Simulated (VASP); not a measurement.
# B3F2 (P-3m1) in VASP: further runs

B3F2 is run at these levels: PBE; tasks: single point, relaxation of cell and atoms.

Program: VASP 6.6.1. These are calculated values, not measurements. Logs are shortened: lines on timing, memory, paths and dates and some standing lists are left out, and cuts for length are marked.

**1. The cell of the first run**

Symmetry: P-3m1, No. 164, trigonal system. Conventional cell: a = 2.559 Å, b = 2.559 Å, c = 11.001 Å, α = 90.00°, β = 90.00°, γ = 120.00°. B (site symmetry -3m) has 6 B at 2.56 Å within 3.4 Å. Within 1.8 Å of B (site symmetry 3m) lie 1 F at 1.32 Å and 3 B at 1.78 Å. Within 1.8 Å of F (site symmetry 3m) lie 1 B at 1.32 Å.

**2. Single point, PBE**

INCAR

```
SYSTEM = B3F2
PREC = Accurate
ENCUT = 520
EDIFF = 1E-6
ISMEAR = 0
SIGMA = 0.1
LREAL = .False.
LASPH = .True.
NELM = 100
ALGO = Normal
ISIF = 2
LWAVE = .False.
LCHARG = .False.
GGA = PE
NBANDS = 20
```

KPOINTS

```
Automatic mesh
0
Gamma
  18 18 4
  0 0 0
```

POSCAR

```
B3F2
1.0
    2.5594598943      0.0000000000      0.0000000000
   -1.2797299472      2.2165572884      0.0000000000
    0.0000000000      0.0000000000     11.0008659773
B F
3 2
Direct
    0.0000000000      0.0000000000      0.0000000000
    0.3333333333      0.6666666667      0.4550240145
    0.6666666667      0.3333333333      0.5449759855
    0.3333333333      0.6666666667      0.3345945796
    0.6666666667      0.3333333333      0.6654054204
```

Potentials or basis: VASP PAW PBE potentials, release 64 (B, F).

Launch:

```
$ cat potpaw_PBE.64/B/POTCAR potpaw_PBE.64/F/POTCAR > POTCAR
$ mpirun -np 1 vasp_std > vasp.out
```

OUTCAR:

```text
SYSTEM = B3F2
   PREC = Accurate
   ENCUT = 520
   EDIFF = 1E-6
   ISMEAR = 0
   LREAL = .False.
   LASPH = .True.
   NELM = 100
   ISIF = 2
   GGA = PE

 ion  position               nearest neighbor table
   1  0.000  0.000  0.000-
   2  0.333  0.667  0.455-   4 1.32   3 1.78   3 1.78   3 1.78
   3  0.667  0.333  0.545-   5 1.32   2 1.78   2 1.78   2 1.78
   4  0.333  0.667  0.335-   2 1.32
   5  0.667  0.333  0.665-   3 1.32

  LATTYP: Found a hexagonal cell.
 ALAT       =     2.5594598943
 C/A-ratio  =     4.2981200846

  Lattice vectors:

 A1 = (   2.5594598943,   0.0000000000,   0.0000000000)
 A2 = (  -1.2797299472,   2.2165572884,   0.0000000000)
 A3 = (   0.0000000000,   0.0000000000,  11.0008659773)

Analysis of symmetry for initial positions (statically):
=====================================================================
 Subroutine PRICEL returns:
 Original cell was already a primitive cell.

 Routine SETGRP: Setting up the symmetry group for a
 hexagonal supercell.

 Subroutine GETGRP returns: Found 12 space group operations
 (whereof 12 operations were pure point group operations)
 out of a pool of 24 trial point group operations.

The static configuration has the point symmetry D_3d.

Analysis of symmetry for dynamics (positions and initial velocities):
=====================================================================
 Subroutine PRICEL returns:
 Original cell was already a primitive cell.

 Routine SETGRP: Setting up the symmetry group for a
 hexagonal supercell.

 Subroutine GETGRP returns: Found 12 space group operations
 (whereof 12 operations were pure point group operations)
 out of a pool of 24 trial point group operations.

The dynamic configuration has the point symmetry D_3d.

 Subroutine INISYM returns: Found 12 space group operations
 (whereof 12 operations are pure point group operations),
 and found     1 'primitive' translations

----------------------------------------------------------------------------------------

                                     Primitive cell

  volume of cell :      62.4100

  direct lattice vectors                    reciprocal lattice vectors
     2.559459894  0.000000000  0.000000000     0.390707431  0.225575040  0.000000000
    -1.279729947  2.216557288  0.000000000     0.000000000  0.451150081  0.000000000
     0.000000000  0.000000000 11.000865977     0.000000000  0.000000000  0.090901935

  length of vectors
     2.559459894  2.559459894 11.000865977     0.451150081  0.451150081  0.090901935

  position of ions in fractional coordinates (direct lattice)
     0.000000000  0.000000000  0.000000000
     0.333333333  0.666666667  0.455024014
     0.666666667  0.333333333  0.544975986
     0.333333333  0.666666667  0.334594580
     0.666666667  0.333333333  0.665405420

  ion indices of the primitive-cell ions
   primitive index   ion index
                 1           1
                 2           2
                 3           3
                 4           4
                 5           5

----------------------------------------------------------------------------------------

 KPOINTS: Automatic mesh

Automatic generation of k-mesh.
 Grid dimensions read from file:
 generate k-points for:   18   18    4

 Generating k-lattice:

  Cartesian coordinates                     Fractional coordinates (reciprocal lattice)
     0.021705968  0.012531947  0.000000000     0.055555556 -0.000000000  0.000000000
     0.000000000  0.025063893  0.000000000     0.000000000  0.055555556  0.000000000
     0.000000000  0.000000000  0.022725484     0.000000000  0.000000000  0.250000000

  Length of vectors
     0.025063893  0.025063893  0.022725484

  Shift w.r.t. Gamma in fractional coordinates (k-lattice)
     0.000000000  0.000000000  0.000000000

 Subroutine IBZKPT returns following result:
 ===========================================

 Found    138 irreducible k-points:

 Following reciprocal coordinates:
            Coordinates               Weight
  0.000000  0.000000  0.000000      1.000000
  0.055556 -0.000000  0.000000      6.000000
  0.111111 -0.000000  0.000000      6.000000
  0.166667 -0.000000  0.000000      6.000000
  0.222222 -0.000000  0.000000      6.000000
  0.277778 -0.000000  0.000000      6.000000
[... 16 lines left out ...]
  0.333333  0.111111  0.000000     12.000000
  0.388889  0.111111  0.000000     12.000000
 [... further k-points ...]
   k-points           NKPTS =    138   k-points in BZ     NKDIM =    138   number of bands    NBANDS=     20
   number of dos      NEDOS =    301   number of ions     NIONS =      5
   total plane-waves  NPLWV =  33600
   dimension x,y,z NGX =    20 NGY =   20 NGZ =   84
   dimension x,y,z NGXF=    40 NGYF=   40 NGZF=  168
   ions per type =               3   2
   NGX,Y,Z   is equivalent  to a cutoff of  12.99, 12.99, 12.69 a.u.
   NGXF,Y,Z  is equivalent  to a cutoff of  25.98, 25.98, 25.39 a.u.
 SYSTEM =  B3F2
   PREC   = accura    normal or accurate (medium, high low for compatibility)
   ISTART =      0    job   : 0-new  1-cont  2-samecut
   ICHARG =      2    charge: 1-file 2-atom 10-const
   ISPIN  =      1    spin polarized calculation?
   LNONCOLLINEAR =      F non collinear calculations
   LSORBIT =      F    spin-orbit coupling
   LASPH  =      T    aspherical Exc in radial PAW
   ENCUT  =  520.0 eV  38.22 Ry    6.18 a.u.   4.76  4.76 20.45*2*pi/ulx,y,z
   NELM   =    100;   NELMIN=  2; NELMDL= -5     # of ELM steps
   EDIFF  = 0.1E-05   stopping-criterion for ELM
   LREAL  =      F    real-space projection
[... 7 lines left out ...]
   TEBEG  =    0.0;   TEEND  =   0.0 temperature during run
   PSTRESS=    0.0 pullay stress
   NELECT =      23.0000    total number of electrons
   NUPDOWN=      -1.0000    fix difference up-down
   EMIN   =  10.00;   EMAX   =-10.00  energy-range for DOS
   EFERMI =   0.00;   METHOD = LEGACY
   ISMEAR =     0;   SIGMA  =   0.10  broadening in eV -4-tet -1-fermi 0-gaus
   EFERMI_NEDOS =   21; number of points for ismear=-14 and -15
   IALGO  =     38    algorithm
   IMIX   =      4    mixing-type and parameters
     AMIX     =   0.40;   BMIX     =  1.00
     AMIX_MAG =   1.60;   BMIX_MAG =  1.00
  volume/ion in A,a.u.               =      12.48        84.23
  Fermi-wavevector in a.u.,A,eV,Ry     =   1.173724  2.218017 18.743773  1.377628
  Thomas-Fermi vector in A             =   2.310133
   LORBIT       =      0    0 simple, 1 ext, 2 COOP (PROOUT), +10 PAW based schemes
   GGA     = PE    functional components
   LHFCALC =     F    Hartree Fock is set to
   AEXX    =    0.0000 exact exchange contribution
   IVDW    =     0    specifies the selected vdW correction
   LEPSILON=     F    determine dielectric tensor
   LRPA    =     F    only Hartree local field effects (RPA)
 non-spin polarized calculation
 Gauss-broadening in eV      SIGMA  =   0.10
  energy-cutoff  :      520.00
  volume of cell :       62.41
 maximum number of plane-waves:      1708
   NGX =  9   NGY =  9   NGZ = 41

 number of electron      23.0000004 magnetization

 Free energy of the ion-electron system (eV)
  ---------------------------------------------------
  ext. energy  EPLUGINS =         0.00000000
  ---------------------------------------------------
  free energy    TOTEN  =       -25.33268801 eV

  energy without entropy =      -25.32621812  energy(sigma->0) =      -25.32945306

 E-fermi :   0.8655     XC(G=0):  -8.7233

 val. band max:        0.8427017911   @ k =   0.2778   0.1667   0.2500
 cond. band min:       0.8740642052   @ k =   0.2222   0.0556   0.2500
 fundamental gap:      0.0313624140
 Fermi energy:         0.8655230838

 k-point     1 :       0.0000    0.0000    0.0000
  band No.  band energies     occupation
      1     -25.4177      2.00000
      2     -25.3794      2.00000
      3     -12.1759      2.00000
      4      -8.2411      2.00000
      5      -7.6747      2.00000
      6      -6.5891      2.00000
[... 12 lines left out ...]
     19      11.2268      0.00000
     20      11.2268      0.00000

 k-point     2 :       0.0556   -0.0000    0.0000
  band No.  band energies     occupation
      1     -25.3950      2.00000
      2     -25.3575      2.00000
      3     -12.1164      2.00000
      4      -8.2125      2.00000
      5      -7.5987      2.00000
      6      -6.5848      2.00000
[... 12 lines left out ...]
     19      11.1439      0.00000
     20      11.4213      0.00000

 k-point     3 :       0.1111   -0.0000    0.0000
  band No.  band energies     occupation
      1     -25.3285      2.00000
      2     -25.2937      2.00000
      3     -11.9390      2.00000
      4      -8.1291      2.00000
      5      -7.3720      2.00000
      6      -6.5750      2.00000
[... 12 lines left out ...]
     19      11.1364      0.00000
     20      11.8790      0.00000

 k-point     4 :       0.1667   -0.0000    0.0000
  band No.  band energies     occupation
      1     -25.2250      2.00000
      2     -25.1942      2.00000
      3     -11.6471      2.00000
      4      -7.9980      2.00000
      5      -7.0055      2.00000
      6      -6.5626      2.00000
[... 12 lines left out ...]
     19      11.3254      0.00000
     20      12.3704      0.00000

 k-point     5 :       0.2222   -0.0000    0.0000
  band No.  band energies     occupation
      1     -25.0947      2.00000
      2     -25.0692      2.00000
      3     -11.2476      2.00000
      4      -7.8312      2.00000
      5      -6.6927      2.00000
      6      -6.3755      2.00000
[... 12 lines left out ...]
     19      11.6101      0.00000
     20      12.7385      0.00000

 k-point     6 :       0.2778   -0.0000    0.0000
  band No.  band energies     occupation
      1     -24.9520      2.00000
      2     -24.9326      2.00000
      3     -10.7523      2.00000
      4      -7.6456      2.00000
      5      -6.7405      2.00000
      6      -5.9352      2.00000
[... 12 lines left out ...]
     19      11.8437      0.00000
     20      12.8881      0.00000

 k-point     7 :       0.3333   -0.0000    0.0000
  band No.  band energies     occupation
      1     -24.8143      2.00000
      2     -24.8008      2.00000
      3     -10.1811      2.00000
      4      -7.4626      2.00000
      5      -6.9070      2.00000
      6      -6.5077      2.00000
[... 12 lines left out ...]
     19      11.6830      0.00000
     20      12.2631      0.00000
[... 277 lines left out ...]
 k-point    20 :       0.1667    0.1111    0.0000
  band No.  band energies     occupation
      1     -25.0432      2.00000
      2     -25.0198      2.00000
      3     -11.0781      2.00000
      4      -7.7647      2.00000
      5      -6.6773      2.00000
      6      -6.1722      2.00000
[... 12 lines left out ...]
     19      11.6955      0.00000
     20      12.7133      0.00000

 k-point    21 :       0.2222    0.1111    0.0000
  band No.  band energies     occupation
      1     -24.9084      2.00000
      2     -24.8905      2.00000
      3     -10.5870      2.00000
      4      -7.5880      2.00000
      5      -6.7373      2.00000
      6      -5.9623      2.00000
[... 12 lines left out ...]
     19      12.0336      0.00000
     20      12.6614      0.00000

 k-point    22 :       0.2778    0.1111    0.0000
  band No.  band energies     occupation
      1     -24.7782      2.00000
      2     -24.7658      2.00000
      3     -10.0196      2.00000
      4      -7.4144      2.00000
      5      -6.8685      2.00000
      6      -6.4700      2.00000
[... 12 lines left out ...]
     19      12.3088      0.00000
     20      12.3451      0.00000

 k-point    23 :       0.3333    0.1111    0.0000
  band No.  band energies     occupation
      1     -24.6691      2.00000
      2     -24.6615      2.00000
      3      -9.4062      2.00000
      4      -7.2770      2.00000
      5      -7.1610      2.00000
      6      -6.7894      2.00000
[... 12 lines left out ...]
     19      12.0720      0.00000
     20      12.6162      0.00000

 k-point    24 :       0.3889    0.1111    0.0000
  band No.  band energies     occupation
      1     -24.5963      2.00000
      2     -24.5928      2.00000
      3      -8.7897      2.00000
      4      -7.6557      2.00000
      5      -7.1519      2.00000
      6      -6.9031      2.00000
[... 12 lines left out ...]
     19      12.4668      0.00000
     20      12.8992      0.00000

 [... further k-points ...]

------------------------ aborting loop because EDIFF is reached ----------------------------------------

  FORCE on cell =-STRESS in cart. coord.  units (eV):
  Direction    XX          YY          ZZ          XY          YZ          ZX
  --------------------------------------------------------------------------------------
  -------------------------------------------------------------------------------------
  Total       -0.0716842     -0.0716842      0.6433703      0.0000000      0.0000000      0.0000000
  in kB       -1.8402637     -1.8402637     16.5164778      0.0000000      0.0000000      0.0000000
  external PRESSURE =       4.2786501 kB  Pullay stress =       0.0000000 kB

 VOLUME and BASIS-vectors are now :
 -----------------------------------------------------------------------------
  energy-cutoff  :      520.00
  volume of cell :       62.41
      direct lattice vectors                 reciprocal lattice vectors
     2.559459894  0.000000000  0.000000000     0.390707431  0.225575040  0.000000000
    -1.279729947  2.216557288  0.000000000     0.000000000  0.451150081  0.000000000
     0.000000000  0.000000000 11.000865977     0.000000000  0.000000000  0.090901935

 POSITION                                       TOTAL-FORCE (eV/Angst)
 -----------------------------------------------------------------------------------
      0.00000      0.00000      0.00000         0.000000      0.000000      0.000000
     -0.00000      1.47770      5.00566         0.000000     -0.000000      0.301572
      1.27973      0.73885      5.99521        -0.000000      0.000000     -0.301572
     -0.00000      1.47770      3.68083        -0.000000     -0.000000     -0.284111
      1.27973      0.73885      7.32004         0.000000      0.000000      0.284111
 -----------------------------------------------------------------------------------
    total drift:                                0.000000      0.000000     -0.000000

  FREE ENERGIE OF THE ION-ELECTRON SYSTEM (eV)
  ---------------------------------------------------
  free  energy   TOTEN  =       -25.3326880061 eV

  energy  without entropy=      -25.3262181221  energy(sigma->0) =      -25.32945306
```

Wall time 66 s (1 thread of Intel Xeon 6975P-C (Granite Rapids), shared host); peak memory 0.25 GiB.

Results:

```
Free energy            : -25.3327 eV
Pressure               : 0.4 GPa
Largest force          : 0.302 eV/Å
Band gap on the k mesh : zero (an odd number of electrons rules out a gap without spin polarisation)
```

Forces on the atoms (eV/Å):
```
B    0.000  0.000  0.000
B    0.000  0.000  0.302
B    0.000  0.000 -0.302
F    0.000  0.000 -0.284
F    0.000  0.000  0.284
```

Levels at points of the mesh, in eV from the Fermi level:
```
           k point  band 7  band 8  band 9  band 10  band 11  band 12  band 13  band 14  band 15  band 16
(0.00, 0.00, 0.00)   -4.48   -4.48   -4.36    -4.36    -1.13     3.14     5.25     5.25     6.43     8.27
(0.50, 0.00, 0.00)   -5.28   -5.23   -4.96    -4.57    -2.48    -2.42     1.86     3.00     5.82     7.13
(0.00, 0.00, 0.50)   -4.48   -4.48   -4.36    -4.36    -1.10     3.02     5.25     5.25     7.09     8.09
(0.50, 0.00, 0.50)   -5.28   -5.23   -4.96    -4.57    -2.48    -2.42     1.86     3.00     5.82     7.11
```

Caveat: this functional lacks dispersion, which binds layers or chains, so the pressure and a relaxed spacing across them are unreliable; an odd number of electrons without spin polarisation forces a metal; a magnetic or distorted state may lie lower.

(Part 1 of 2 ends here.)

The gap in the log of VASP goes by the Fermi energy; the results here count the filled bands.